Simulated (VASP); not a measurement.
# BeH2O2 (P2_12_12_1) in VASP: electric field gradients with r2SCAN

Aim: the electric field gradients of BeH2O2 with r2SCAN.

All numbers are computed with VASP 6.6.1; they aren't measurements. Logs are shortened: lines on timing, memory, paths and dates and some standing lists are left out, and cuts for length are marked.

## Step 1: The cell of the first run

The structure is orthorhombic, space group P2_12_12_1 (No. 19). Conventional cell: a = 4.526 Å, b = 4.632 Å, c = 7.019 Å, α = 90.00°, β = 90.00°, γ = 90.00°. Be (site symmetry 1) has 4 O at 1.63 to 1.66 Å and 4 H at 2.15 to 2.29 Å within 2.3 Å. Within 1.3 Å of H (site symmetry 1) lie 1 O at 0.99 Å. H (site symmetry 1) has 1 O at 0.99 Å within 1.3 Å. O (site symmetry 1) has 1 H at 0.99 Å within 1.3 Å. O (site symmetry 1) has 1 H at 0.99 Å within 1.3 Å.

## Step 2: Electric field gradients, r2SCAN

POSCAR

```
BeH2O2
1.0
    4.5260000000      0.0000000000      0.0000000000
    0.0000000000      4.6318000000      0.0000000000
    0.0000000000      0.0000000000      7.0192000000
Be H O
4 8 8
Direct
    0.0424141372      0.6924637495      0.6261447384
    0.4575858628      0.3075362505      0.1261447384
    0.5424141372      0.8075362505      0.3738552616
    0.9575858628      0.1924637495      0.8738552616
    0.2754960291      0.0899804578      0.5792948992
    0.2245039709      0.9100195422      0.0792948992
    0.7754960291      0.4100195422      0.4207051008
    0.7245039709      0.5899804578      0.9207051008
    0.3536545305      0.4105925022      0.7848558124
    0.1463454695      0.5894074978      0.2848558124
    0.8536545305      0.0894074978      0.2151441876
    0.6463454695      0.9105925022      0.7151441876
    0.1717324843      0.1139445784      0.0566350419
    0.3282675157      0.8860554216      0.5566350419
    0.6717324843      0.3860554216      0.9433649581
    0.8282675157      0.6139445784      0.4433649581
    0.1564662472      0.3938752638      0.7252923562
    0.3435337528      0.6061247362      0.2252923562
    0.6564662472      0.1061247362      0.2747076438
    0.8435337528      0.8938752638      0.7747076438
```

INCAR.step1

```
SYSTEM = BeH2O2
PREC = Accurate
ENCUT = 520
ISMEAR = -1
SIGMA = 0.02
LREAL = Auto
LASPH = .TRUE.
NELM = 100
NBANDS = 48
GGA = PE
ALGO = Normal
EDIFF = 1E-4
LWAVE = .TRUE.
LCHARG = .FALSE.
```

INCAR.step2

```
SYSTEM = BeH2O2
PREC = Accurate
ENCUT = 520
EDIFF = 1E-8
ISMEAR = -1
SIGMA = 0.02
LREAL = Auto
LASPH = .TRUE.
NELM = 100
ALGO = Normal
ISIF = 2
LWAVE = .FALSE.
LCHARG = .FALSE.
METAGGA = R2SCAN
LMIXTAU = .TRUE.
LEFG = .TRUE.
NBANDS = 48
ISTART = 1
```

KPOINTS

```
regular mesh
0
G
  5 5 3
  0 0 0
```

Potentials or basis: VASP PAW PBE potentials, release 64 (Be, H, O).

Started as:

```bash
> cat potpaw_PBE.64/Be/POTCAR potpaw_PBE.64/H/POTCAR potpaw_PBE.64/O/POTCAR > POTCAR
> cp INCAR.step1 INCAR
> mpirun -np 1 vasp_std > vasp.out
> cp INCAR.step2 INCAR
> mpirun -np 1 vasp_std > vasp.out
```

OUTCAR:

```text
SYSTEM = BeH2O2
   PREC = Accurate
   ENCUT = 520
   EDIFF = 1E-8
   ISMEAR = -1
   LREAL = Auto
   LASPH = .TRUE.
   NELM = 100
   ISIF = 2
   METAGGA = R2SCAN
   ISTART = 1

 ion  position               nearest neighbor table
   1  0.042  0.692  0.626-  17 1.63  14 1.65  16 1.65  20 1.66
   2  0.458  0.308  0.126-  18 1.63  13 1.65  15 1.65  19 1.66
   3  0.542  0.808  0.374-  19 1.63  16 1.65  14 1.65  18 1.66
   4  0.958  0.192  0.874-  20 1.63  15 1.65  13 1.65  17 1.66
   5  0.275  0.090  0.579-  14 0.99
   6  0.225  0.910  0.079-  13 0.99
   7  0.775  0.410  0.421-  16 0.99
   8  0.725  0.590  0.921-  15 0.99
   9  0.354  0.411  0.785-  17 0.99
  10  0.146  0.589  0.285-  18 0.99
  11  0.854  0.089  0.215-  19 0.99
  12  0.646  0.911  0.715-  20 0.99
  13  0.172  0.114  0.057-   6 0.99   2 1.65   4 1.65
  14  0.328  0.886  0.557-   5 0.99   1 1.65   3 1.65
  15  0.672  0.386  0.943-   8 0.99   4 1.65   2 1.65
  16  0.828  0.614  0.443-   7 0.99   3 1.65   1 1.65
  17  0.156  0.394  0.725-   9 0.99   1 1.63   4 1.66
  18  0.344  0.606  0.225-  10 0.99   2 1.63   3 1.66
  19  0.656  0.106  0.275-  11 0.99   3 1.63   2 1.66
  20  0.844  0.894  0.775-  12 0.99   4 1.63   1 1.66

  LATTYP: Found a simple orthorhombic cell.
 ALAT       =     4.5260000000
 B/A-ratio  =     1.0233760495
 C/A-ratio  =     1.5508616880

  Lattice vectors:

 A1 = (   4.5260000000,   0.0000000000,   0.0000000000)
 A2 = (   0.0000000000,   4.6318000000,   0.0000000000)
 A3 = (   0.0000000000,   0.0000000000,   7.0192000000)

Analysis of symmetry for initial positions (statically):
=====================================================================
 Subroutine PRICEL returns:
 Original cell was already a primitive cell.

 Routine SETGRP: Setting up the symmetry group for a
 simple orthorhombic supercell.

 Subroutine GETGRP returns: Found  4 space group operations
 (whereof  1 operations were pure point group operations)
 out of a pool of  8 trial point group operations.

The static configuration has the point symmetry C_1 .
 The point group associated with its full space group is D_2 .

Analysis of symmetry for dynamics (positions and initial velocities):
=====================================================================
 Subroutine PRICEL returns:
 Original cell was already a primitive cell.

 Routine SETGRP: Setting up the symmetry group for a
 simple orthorhombic supercell.

 Subroutine GETGRP returns: Found  4 space group operations
 (whereof  1 operations were pure point group operations)
 out of a pool of  8 trial point group operations.

The dynamic configuration has the point symmetry C_1 .
 The point group associated with its full space group is D_2 .

 Subroutine INISYM returns: Found  4 space group operations
 (whereof  1 operations are pure point group operations),
 and found     1 'primitive' translations

----------------------------------------------------------------------------------------

                                     Primitive cell

  volume of cell :     147.1472

  direct lattice vectors                    reciprocal lattice vectors
     4.526000000  0.000000000  0.000000000     0.220945647  0.000000000  0.000000000
     0.000000000  4.631800000  0.000000000     0.000000000  0.215898787  0.000000000
     0.000000000  0.000000000  7.019200000     0.000000000  0.000000000  0.142466378

  length of vectors
     4.526000000  4.631800000  7.019200000     0.220945647  0.215898787  0.142466378

  position of ions in fractional coordinates (direct lattice)
     0.042414137  0.692463749  0.626144738
     0.457585863  0.307536251  0.126144738
     0.542414137  0.807536251  0.373855262
     0.957585863  0.192463749  0.873855262
     0.275496029  0.089980458  0.579294899
     0.224503971  0.910019542  0.079294899
[... 12 lines left out ...]
     0.656466247  0.106124736  0.274707644
     0.843533753  0.893875264  0.774707644

  ion indices of the primitive-cell ions
   primitive index   ion index
                 1           1
                 2           2
                 3           3
                 4           4
                 5           5
[... 63 lines left out ...]
   number of dos      NEDOS =    301   number of ions     NIONS =     20
   total plane-waves  NPLWV =  69984
   dimension x,y,z NGX =    36 NGY =   36 NGZ =   54
   dimension x,y,z NGXF=    72 NGYF=   72 NGZF=  108
   ions per type =               4   8   8
   NGX,Y,Z   is equivalent  to a cutoff of  13.22, 12.92, 12.79 a.u.
   NGXF,Y,Z  is equivalent  to a cutoff of  26.45, 25.84, 25.58 a.u.
 SYSTEM =  BeH2O2
   PREC   = accura    normal or accurate (medium, high low for compatibility)
   ISTART =      1    job   : 0-new  1-cont  2-samecut
   ICHARG =      0    charge: 1-file 2-atom 10-const
   ISPIN  =      1    spin polarized calculation?
   LNONCOLLINEAR =      F non collinear calculations
   LSORBIT =      F    spin-orbit coupling
   LASPH  =      T    aspherical Exc in radial PAW
   ENCUT  =  520.0 eV  38.22 Ry    6.18 a.u.   8.42  8.61 13.05*2*pi/ulx,y,z
   NELM   =    100;   NELMIN=  2; NELMDL=  0     # of ELM steps
   EDIFF  = 0.1E-07   stopping-criterion for ELM
   LREAL  =      T    real-space projection
   EDIFFG = 0.1E-06   stopping-criterion for IOM
   NSW    =      0    number of steps for IOM
   IBRION =     -1    ionic relax: 0-MD 1-quasi-New 2-CG
   NFREE  =      0    steps in history (QN), initial steepest desc. (CG)
   ISIF   =      2    stress and relaxation
   ISYM   =      2    0-nonsym 1-usesym 2-fastsym
   POTIM  = 0.5000    time-step for ionic-motion
   TEBEG  =    0.0;   TEEND  =   0.0 temperature during run
   PSTRESS=    0.0 pullay stress
   NELECT =      64.0000    total number of electrons
   NUPDOWN=      -1.0000    fix difference up-down
   EMIN   =  10.00;   EMAX   =-10.00  energy-range for DOS
   EFERMI =   0.00;   METHOD = LEGACY
   ISMEAR =    -1;   SIGMA  =   0.02  broadening in eV -4-tet -1-fermi 0-gaus
   EFERMI_NEDOS =   21; number of points for ismear=-14 and -15
   IALGO  =     38    algorithm
   IMIX   =      4    mixing-type and parameters
     AMIX     =   0.40;   BMIX     =  1.00
     AMIX_MAG =   1.60;   BMIX_MAG =  1.00
  volume/ion in A,a.u.               =       7.36        49.65
  Fermi-wavevector in a.u.,A,eV,Ry     =   1.240369  2.343957 20.932764  1.538515
  Thomas-Fermi vector in A             =   2.374812
   LORBIT       =      0    0 simple, 1 ext, 2 COOP (PROOUT), +10 PAW based schemes
   METAGGA = R2SCAN    functional components
   LHFCALC =     F    Hartree Fock is set to
   AEXX    =    0.0000 exact exchange contribution
   IVDW    =     0    specifies the selected vdW correction
   LEPSILON=     F    determine dielectric tensor
   LRPA    =     F    only Hartree local field effects (RPA)
 non-spin polarized calculation
  energy-cutoff  :      520.00
  volume of cell :      147.15
 maximum number of plane-waves:      3983
 NGX is ok and might be reduce to    36
   NGX = 17   NGY = 17   NGZ = 27

 number of electron      63.9999993 magnetization

 Free energy of the ion-electron system (eV)
  ---------------------------------------------------
  ext. energy  EPLUGINS =         0.00000000
  ---------------------------------------------------
  free energy    TOTEN  =      -129.38474469 eV

  energy without entropy =     -129.38474469  energy(sigma->0) =     -129.38474469

 E-fermi :  -0.3570     XC(G=0):  -9.7910

 val. band max:       -0.8309595036   @ k =   0.0000   0.0000   0.0000
 cond. band min:       5.4094734866   @ k =   0.0000   0.0000   0.0000
 fundamental gap:      6.2404329902
 Fermi energy:        -0.3569968117

 k-point     1 :       0.0000    0.0000    0.0000
  band No.  band energies     occupation
      1     -20.4433      2.00000
      2     -19.7478      2.00000
      3     -19.5057      2.00000
      4     -19.1173      2.00000
      5     -19.0807      2.00000
      6     -19.0621      2.00000
[... 835 lines left out ...]
     43      12.4264      0.00000
     44      12.6229      0.00000
 [bands above 44 left out]

------------------------ aborting loop because EDIFF is reached ----------------------------------------

  FORCE on cell =-STRESS in cart. coord.  units (eV):
  Direction    XX          YY          ZZ          XY          YZ          ZX
  --------------------------------------------------------------------------------------
  -------------------------------------------------------------------------------------
  Total       -3.1333826     -2.3339758     -2.3668308      0.0000000      0.0000000      0.0000000
  in kB      -34.1170951    -25.4129436    -25.7706768      0.0000000      0.0000000      0.0000000
  external PRESSURE =     -28.4335718 kB  Pullay stress =       0.0000000 kB

 VOLUME and BASIS-vectors are now :
 -----------------------------------------------------------------------------
  energy-cutoff  :      520.00
  volume of cell :      147.15
      direct lattice vectors                 reciprocal lattice vectors
     4.526000000  0.000000000  0.000000000     0.220945647  0.000000000  0.000000000
     0.000000000  4.631800000  0.000000000     0.000000000  0.215898787  0.000000000
     0.000000000  0.000000000  7.019200000     0.000000000  0.000000000  0.142466378

 POSITION                                       TOTAL-FORCE (eV/Angst)
 -----------------------------------------------------------------------------------
      0.19197      3.20735      4.39504         0.020624     -0.033094     -0.001175
      2.07103      1.42445      0.88544        -0.020624      0.033094     -0.001175
      2.45497      3.74035      2.62416         0.020624      0.033094      0.001175
      4.33403      0.89145      6.13376        -0.020624     -0.033094      0.001175
      1.24690      0.41677      4.06619         0.087438     -0.268090     -0.056002
      1.01610      4.21503      0.55659        -0.087438      0.268090     -0.056002
[... 12 lines left out ...]
      2.97117      0.49155      1.92823         0.193102     -0.076198     -0.182136
      3.81783      4.14025      5.43783        -0.193102      0.076198     -0.182136
 -----------------------------------------------------------------------------------
    total drift:                               -0.000000      0.000000      0.000000

  FREE ENERGIE OF THE ION-ELECTRON SYSTEM (eV)
  ---------------------------------------------------
  free  energy   TOTEN  =      -129.3847446854 eV

  energy  without entropy=     -129.3847446854  energy(sigma->0) =     -129.38474469

 Electric field gradients (V/A^2)
---------------------------------------------------------------------
 ion       V_xx      V_yy      V_zz      V_xy      V_xz      V_yz
---------------------------------------------------------------------
   1      -0.100    -0.664     0.765     0.085    -0.388     0.433
   2      -0.100    -0.664     0.765     0.085     0.388    -0.433
   3      -0.100    -0.664     0.765    -0.085     0.388     0.433
   4      -0.100    -0.664     0.765    -0.085    -0.388    -0.433
   5     -13.618    29.817   -16.199   -10.639    -2.254     6.439
   6     -13.618    29.817   -16.199   -10.639     2.254    -6.439
[... 12 lines left out ...]
  19      77.346   -43.849   -33.497   -15.564   -55.226   -15.690
  20      77.346   -43.849   -33.497   -15.564    55.226    15.690
---------------------------------------------------------------------

 Electric field gradients after diagonalization (V/A^2)
 (convention: |V_zz| > |V_xx| > |V_yy|)
----------------------------------------------------------------------
 ion       V_xx      V_yy      V_zz     asymmetry (V_yy - V_xx)/ V_zz
----------------------------------------------------------------------
   1      -0.838    -0.162     0.999       0.676
   2      -0.838    -0.162     0.999       0.676
   3      -0.838    -0.162     0.999       0.676
   4      -0.838    -0.162     0.999       0.676
   5     -17.509   -15.705    33.214       0.054
   6     -17.509   -15.705    33.214       0.054
[... 12 lines left out ...]
  19     -71.602   -29.059   100.661       0.423
  20     -71.602   -29.059   100.661       0.423
----------------------------------------------------------------------

           NMR quadrupolar parameters

 Cq : quadrupolar parameter    Cq=e*Q*V_zz/h
 eta: asymmetry parameters     (V_yy - V_xx)/ V_zz
 Q  : nuclear electric quadrupole moment in mb (millibarn)
----------------------------------------------------------------------
 ion       Cq(MHz)       eta       Q (mb)
----------------------------------------------------------------------
   1       0.002       0.676       1.000
   2       0.002       0.676       1.000
   3       0.002       0.676       1.000
   4       0.002       0.676       1.000
   5       0.080       0.054       1.000
   6       0.080       0.054       1.000
[... 12 lines left out ...]
  19       0.243       0.423       1.000
  20       0.243       0.423       1.000
----------------------------------------------------------------------
```

Run time: 6.1 min. Hardware: 1 thread of Intel Xeon Platinum 8488C (Sapphire Rapids), shared host; peak memory 0.31 GiB.

Results:

| Item | Value |
| --- | --- |
| Free energy | -129.3847 eV |
| Pressure | -2.8 GPa |
| Largest force | 0.287 eV/Å |
| Band gap on the k mesh | 6.24 eV |
| Largest electric field gradient by atom | Be +1.0; H +33.2, +32.7 (each value once); O +101.3, +100.7 (each value once) V/Å² |

Forces on the atoms (eV/Å):
```
Be   0.021 -0.033 -0.001
Be  -0.021  0.033 -0.001
Be   0.021  0.033  0.001
Be  -0.021 -0.033  0.001
H    0.087 -0.268 -0.056
H   -0.087  0.268 -0.056
H    0.087  0.268  0.056
H   -0.087 -0.268  0.056
H   -0.245 -0.026 -0.142
H    0.245  0.026 -0.142
H   -0.245  0.026  0.142
H    0.245 -0.026  0.142
O    0.124 -0.226 -0.001
O   -0.124  0.226 -0.001
O    0.124  0.226  0.001
O   -0.124 -0.226  0.001
O    0.193  0.076  0.182
O   -0.193 -0.076  0.182
O    0.193 -0.076 -0.182
O   -0.193  0.076 -0.182
```

Stress tensor (GPa, compression positive):
```
-3.41  0.00  0.00
 0.00 -2.54  0.00
 0.00  0.00 -2.58
```

Electric field gradients, principal values (V/Å²):
| atom | least | middle | greatest (by size) |
| --- | --- | --- | --- |
| 1 Be | -0.162 | -0.838 | 0.999 |
| 2 Be | -0.162 | -0.838 | 0.999 |
| 3 Be | -0.162 | -0.838 | 0.999 |
| 4 Be | -0.162 | -0.838 | 0.999 |
| 5 H | -15.705 | -17.509 | 33.214 |
| 6 H | -15.705 | -17.509 | 33.214 |
| 7 H | -15.705 | -17.509 | 33.214 |
| 8 H | -15.705 | -17.509 | 33.214 |
| 9 H | -15.560 | -17.134 | 32.694 |
| 10 H | -15.560 | -17.134 | 32.694 |
| 11 H | -15.560 | -17.134 | 32.694 |
| 12 H | -15.560 | -17.134 | 32.694 |
| 13 O | -27.956 | -73.367 | 101.322 |
| 14 O | -27.956 | -73.367 | 101.322 |
| 15 O | -27.956 | -73.367 | 101.322 |
| 16 O | -27.956 | -73.367 | 101.322 |
| 17 O | -29.059 | -71.602 | 100.661 |
| 18 O | -29.059 | -71.602 | 100.661 |
| 19 O | -29.059 | -71.602 | 100.661 |
| 20 O | -29.059 | -71.602 | 100.661 |

Caveat: without QUAD_EFG the Cq values of the log hold for a quadrupole moment of 1 mb, not for the nuclei; the PAW data sets were made with another functional, which shifts forces and pressure a little; an odd mesh through Γ misses points on the zone boundary, where band edges can lie.
